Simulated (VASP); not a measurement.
Input of a VASP 6.6.1 run:

File INCAR:

```
SYSTEM = NbNiS4
  PREC = Accurate
  ENCUT = 520
  EDIFF = 1E-6
  ISMEAR = 0
  SIGMA = 0.1
  LREAL = .False.
  LASPH = .True.
  NELM = 100
  ALGO = Normal
  ISIF = 2
  LWAVE = .False.
  LCHARG = .False.
  GGA = PE
  NBANDS = 32
```

File KPOINTS:

```
Automatic mesh
0
Gamma
  12 12 4
  0 0 0
```

File POSCAR:

```
NbNiS4
1.0
    3.3657712579      0.0000000000      0.0000000000
   -1.6828856289      2.9148434127      0.0000000000
    0.0000000000      0.0000000000     12.7036691372
Nb Ni S
1 1 4
Direct
    0.0000000000      0.0000000000      0.5000000000
    0.0000000000      0.0000000000      0.0000000000
    0.6666666667      0.3333333333      0.9085616913
    0.6666666667      0.3333333333      0.3783401374
    0.3333333333      0.6666666667      0.6216598626
    0.3333333333      0.6666666667      0.0914383087
```

Potentials or basis: VASP PAW PBE potentials, release 64 (Nb_sv, Ni, S).

Run with:

```bash
$ cat potpaw_PBE.64/Nb_sv/POTCAR potpaw_PBE.64/Ni/POTCAR potpaw_PBE.64/S/POTCAR > POTCAR
$ mpirun -np 1 vasp_std > vasp.out
```

Problem. Predict the pressure.

Solution. -0.2 GPa.

Problem. What does it give for the largest force?

Solution. 0.030 eV/Å.

Forces in eV/Å, atoms in the order of the input:
```
Nb   0.000  0.000  0.000
Ni   0.000  0.000  0.000
S    0.000  0.000  0.019
S    0.000  0.000  0.030
S    0.000  0.000 -0.030
S    0.000  0.000 -0.019
```

Caveat: this functional lacks dispersion, which binds the layers, so the pressure and a relaxed spacing across them are unreliable; the run has no spin polarisation. Spin polarisation is off, so any magnetic state and its effect on volume and gap are missing.

The PBE single point behind this (6 atoms in its input) took 5.1 min of wall time on one MPI rank of Intel Xeon Platinum 8488C (Sapphire Rapids). The host was shared with other jobs, which can slow a run.
